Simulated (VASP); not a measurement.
# Zr2O (P4_2/nnm) in VASP: single point with r2SCAN

Aim: the single point of Zr2O with r2SCAN.

Everything below comes from runs of VASP 6.6.1. Logs are shortened: lines on timing, memory, paths and dates and some standing lists are left out, and cuts for length are marked.

### Step 1. The cell of the first run

It takes space group P4_2/nnm (No. 134, tetragonal). The conventional cell has a = 5.439 Å, b = 5.439 Å, c = 3.846 Å, α = 90.00°, β = 90.00°, γ = 90.00°. Zr (site symmetry 2/m) has 2 O at 2.15 Å within 2.8 Å. Within 2.8 Å of O (site symmetry -42m) lie 4 Zr at 2.15 Å.

### Step 2. Single point, r2SCAN

POSCAR reads:

```
Zr2O
1.0
    5.4394164438      0.0000000000      0.0000000000
    0.0000000000      5.4394164438      0.0000000000
    0.0000000000      0.0000000000      3.8456674257
Zr O
4 2
Direct
    0.2500000000      0.2500000000      0.7500000000
    0.7500000000      0.2500000000      0.2500000000
    0.2500000000      0.7500000000      0.2500000000
    0.7500000000      0.7500000000      0.7500000000
    0.0000000000      0.0000000000      0.0000000000
    0.5000000000      0.5000000000      0.5000000000
```

INCAR.step1 reads:

```
PREC = Accurate ; ENCUT = 520
ISMEAR = 0 ; SIGMA = 0.15
LREAL = False ; LASPH = True
NELM = 100 ; NBANDS = 39
GGA = PE ; ALGO = Normal
EDIFF = 1E-4 ; LWAVE = True
LCHARG = False ; KPAR = 4
```

INCAR.step2 reads:

```
PREC = Accurate ; ENCUT = 520
EDIFF = 1E-7 ; ISMEAR = 0
SIGMA = 0.15 ; LREAL = False
LASPH = True ; NELM = 100
ALGO = Normal ; ISIF = 2
LWAVE = False ; LCHARG = True
METAGGA = R2SCAN ; LMIXTAU = True
LVHAR = True ; NBANDS = 39
ISTART = 1 ; KPAR = 4
```

KPOINTS reads:

```
Automatic mesh
0
Gamma
  12 12 12
```

Potentials or basis: VASP PAW PBE potentials, release 64 (Zr_sv, O).

Started as:

```sh
> cat potpaw_PBE.64/Zr_sv/POTCAR potpaw_PBE.64/O/POTCAR > POTCAR
> cp INCAR.step1 INCAR
> mpirun -np 4 vasp_std > vasp.out
> cp INCAR.step2 INCAR
> mpirun -np 4 vasp_std > vasp.out
```

OUTCAR:

```text
PREC = Accurate
   ENCUT = 520
   EDIFF = 1E-7
   ISMEAR = 0
   LREAL = False
   LASPH = True
   NELM = 100
   ISIF = 2
   METAGGA = R2SCAN
   ISTART = 1

 ion  position               nearest neighbor table
   1  0.250  0.250  0.750-   5 2.15   6 2.15   2 3.33   3 3.33   2 3.33   3 3.33   3 3.33   3 3.33
                             2 3.33   2 3.33   4 3.85   4 3.85   4 3.85   4 3.85
   2  0.750  0.250  0.250-   5 2.15   6 2.15   1 3.33   4 3.33   1 3.33   4 3.33   4 3.33   4 3.33
                             1 3.33   1 3.33   3 3.85   3 3.85   3 3.85   3 3.85
   3  0.250  0.750  0.250-   5 2.15   6 2.15   1 3.33   4 3.33   1 3.33   4 3.33   1 3.33   1 3.33
                             4 3.33   4 3.33   2 3.85   2 3.85   2 3.85   2 3.85
   4  0.750  0.750  0.750-   5 2.15   6 2.15   2 3.33   3 3.33   2 3.33   3 3.33   2 3.33   2 3.33
                             3 3.33   3 3.33   1 3.85   1 3.85   1 3.85   1 3.85
   5  0.000  0.000  0.000-   1 2.15   2 2.15   3 2.15   4 2.15
   6  0.500  0.500  0.500-   1 2.15   2 2.15   3 2.15   4 2.15

  LATTYP: Found a simple tetragonal cell.
 ALAT       =     5.4394164438
 C/A-ratio  =     0.7070000000

  Lattice vectors:

 A1 = (   5.4394164438,   0.0000000000,   0.0000000000)
 A2 = (   0.0000000000,   5.4394164438,   0.0000000000)
 A3 = (   0.0000000000,   0.0000000000,   3.8456674257)

Analysis of symmetry for initial positions (statically):
=====================================================================
 Subroutine PRICEL returns:
 Original cell was already a primitive cell.

 Routine SETGRP: Setting up the symmetry group for a
 simple tetragonal supercell.

 Subroutine GETGRP returns: Found 16 space group operations
 (whereof  8 operations were pure point group operations)
 out of a pool of 16 trial point group operations.

The static configuration has the point symmetry D_2d.
 The point group associated with its full space group is D_4h.

Analysis of symmetry for dynamics (positions and initial velocities):
=====================================================================
 Subroutine PRICEL returns:
 Original cell was already a primitive cell.

 Routine SETGRP: Setting up the symmetry group for a
 simple tetragonal supercell.

 Subroutine GETGRP returns: Found 16 space group operations
 (whereof  8 operations were pure point group operations)
 out of a pool of 16 trial point group operations.

The dynamic configuration has the point symmetry D_2d.
 The point group associated with its full space group is D_4h.

[... 108 lines left out ...]
   EDIFFG = 0.1E-05   stopping-criterion for IOM
   NSW    =      0    number of steps for IOM
   IBRION =     -1    ionic relax: 0-MD 1-quasi-New 2-CG
   NFREE  =      0    steps in history (QN), initial steepest desc. (CG)
   ISIF   =      2    stress and relaxation
   ISYM   =      2    0-nonsym 1-usesym 2-fastsym
   POTIM  = 0.5000    time-step for ionic-motion
   TEBEG  =    0.0;   TEEND  =   0.0 temperature during run
   PSTRESS=    0.0 pullay stress
   NELECT =      60.0000    total number of electrons
   NUPDOWN=      -1.0000    fix difference up-down
   EMIN   =  10.00;   EMAX   =-10.00  energy-range for DOS
   EFERMI =   0.00;   METHOD = LEGACY
   ISMEAR =     0;   SIGMA  =   0.15  broadening in eV -4-tet -1-fermi 0-gaus
   EFERMI_NEDOS =   21; number of points for ismear=-14 and -15
   IALGO  =     38    algorithm
   IMIX   =      4    mixing-type and parameters
     AMIX     =   0.40;   BMIX     =  1.00
     AMIX_MAG =   1.60;   BMIX_MAG =  1.00
  volume/ion in A,a.u.               =      18.96       127.97
  Fermi-wavevector in a.u.,A,eV,Ry     =   1.322614  2.499378 23.800779  1.749308
  Thomas-Fermi vector in A             =   2.452282
   LORBIT       =      0    0 simple, 1 ext, 2 COOP (PROOUT), +10 PAW based schemes
   METAGGA = R2SCAN    functional components
   LHFCALC =     F    Hartree Fock is set to
   AEXX    =    0.0000 exact exchange contribution
   IVDW    =     0    specifies the selected vdW correction
   LEPSILON=     F    determine dielectric tensor
   LRPA    =     F    only Hartree local field effects (RPA)
 non-spin polarized calculation
 Gauss-broadening in eV      SIGMA  =   0.15
  energy-cutoff  :      520.00
  volume of cell :      113.78
 maximum number of plane-waves:      3108
   NGX = 21   NGY = 21   NGZ = 15

 number of electron      59.9999994 magnetization

 Free energy of the ion-electron system (eV)
  ---------------------------------------------------
  ext. energy  EPLUGINS =         0.00000000
  ---------------------------------------------------
  free energy    TOTEN  =      -112.25120646 eV

  energy without entropy =     -112.19060116  energy(sigma->0) =     -112.22090381

 E-fermi :   8.1706     XC(G=0): -11.6005

 val. band max:        8.1700121437   @ k =   0.5000   0.3333   0.1667
 cond. band min:       8.1739250811   @ k =   0.5000   0.2500   0.3333
 fundamental gap:      0.0039129374
 Fermi energy:         8.1705671761

 k-point     1 :       0.0000    0.0000    0.0000
  band No.  band energies     occupation
      1     -42.8101      2.00000
      2     -42.7296      2.00000
      3     -42.7296      2.00000
      4     -42.6756      2.00000
      5     -21.2162      2.00000
      6     -20.3656      2.00000
[... 997 lines left out ...]
     38      10.5563      0.00000
     39      10.9112      0.00000

 [... further k-points ...]

------------------------ aborting loop because EDIFF is reached ----------------------------------------

  FORCE on cell =-STRESS in cart. coord.  units (eV):
  Direction    XX          YY          ZZ          XY          YZ          ZX
  --------------------------------------------------------------------------------------
  -------------------------------------------------------------------------------------
  Total       -6.0385617     -6.0385617      1.9552219      0.0000000     -0.0000000      0.0000000
  in kB      -85.0291325    -85.0291325     27.5315261      0.0000000     -0.0000000      0.0000000
  external PRESSURE =     -47.5089130 kB  Pullay stress =       0.0000000 kB

 VOLUME and BASIS-vectors are now :
 -----------------------------------------------------------------------------
  energy-cutoff  :      520.00
  volume of cell :      113.78
      direct lattice vectors                 reciprocal lattice vectors
     5.439416444  0.000000000  0.000000000     0.183843251  0.000000000  0.000000000
     0.000000000  5.439416444  0.000000000     0.000000000  0.183843251  0.000000000
     0.000000000  0.000000000  3.845667426     0.000000000  0.000000000  0.260032886

 POSITION                                       TOTAL-FORCE (eV/Angst)
 -----------------------------------------------------------------------------------
      1.35985      1.35985      2.88425         0.000000     -0.000000      0.000000
      4.07956      1.35985      0.96142        -0.000000      0.000000      0.000000
      1.35985      4.07956      0.96142        -0.000000      0.000000      0.000000
      4.07956      4.07956      2.88425         0.000000     -0.000000     -0.000000
      0.00000      0.00000      0.00000        -0.000000      0.000000     -0.000000
      2.71971      2.71971      1.92283        -0.000000      0.000000     -0.000000
 -----------------------------------------------------------------------------------
    total drift:                                0.000000      0.000000      0.000000

  FREE ENERGIE OF THE ION-ELECTRON SYSTEM (eV)
  ---------------------------------------------------
  free  energy   TOTEN  =      -112.2512064578 eV

  energy  without entropy=     -112.1906011586  energy(sigma->0) =     -112.22090381
```

OSZICAR.step1:

```text
N       E                     dE             d eps       ncg     rms          rms(c)
DAV:   1     0.601203808238E+03    0.60120E+03   -0.31976E+04 15296   0.153E+03
DAV:   2    -0.500606380913E+01   -0.60621E+03   -0.59046E+03 17692   0.445E+02
DAV:   3    -0.555826004877E+02   -0.50577E+02   -0.49593E+02 23712   0.106E+02
DAV:   4    -0.591346183259E+02   -0.35520E+01   -0.35396E+01 22777   0.246E+01
DAV:   5    -0.593001357142E+02   -0.16552E+00   -0.16548E+00 20861   0.418E+00    0.273E+01
DAV:   6    -0.529132065699E+02    0.63869E+01   -0.38161E+01 19355   0.284E+01    0.119E+01
DAV:   7    -0.526060249474E+02    0.30718E+00   -0.35321E+00 18810   0.826E+00    0.630E+00
DAV:   8    -0.525667452837E+02    0.39280E-01   -0.46494E-01 19322   0.347E+00    0.110E+00
DAV:   9    -0.525708860091E+02   -0.41407E-02   -0.45805E-02 21577   0.119E+00    0.459E-01
DAV:  10    -0.525717293680E+02   -0.84336E-03   -0.24621E-03 18505   0.373E-01    0.856E-02
DAV:  11    -0.525717028898E+02    0.26478E-04   -0.19169E-04 13192   0.789E-02
   1 F= -.52571703E+02 E0= -.52539420E+02  d E =-.645667E-01
```

Run time: 20 min. Hardware: 4 MPI ranks of AMD EPYC 9755, shared host; peak memory 0.68 GiB.

Results:

```
Free energy            : -112.2512 eV
Pressure               : -4.8 GPa
Band gap on the k mesh : zero (bands 30 and 31 overlap by 1.16 eV)
```

Stress tensor (GPa, compression positive):
```
-8.50  0.00  0.00
 0.00 -8.50  0.00
 0.00  0.00  2.75
```

Caveat: the stress differs along the axes, from -9 to 3 GPa; the PAW data sets were made with another functional, which shifts forces and pressure a little.
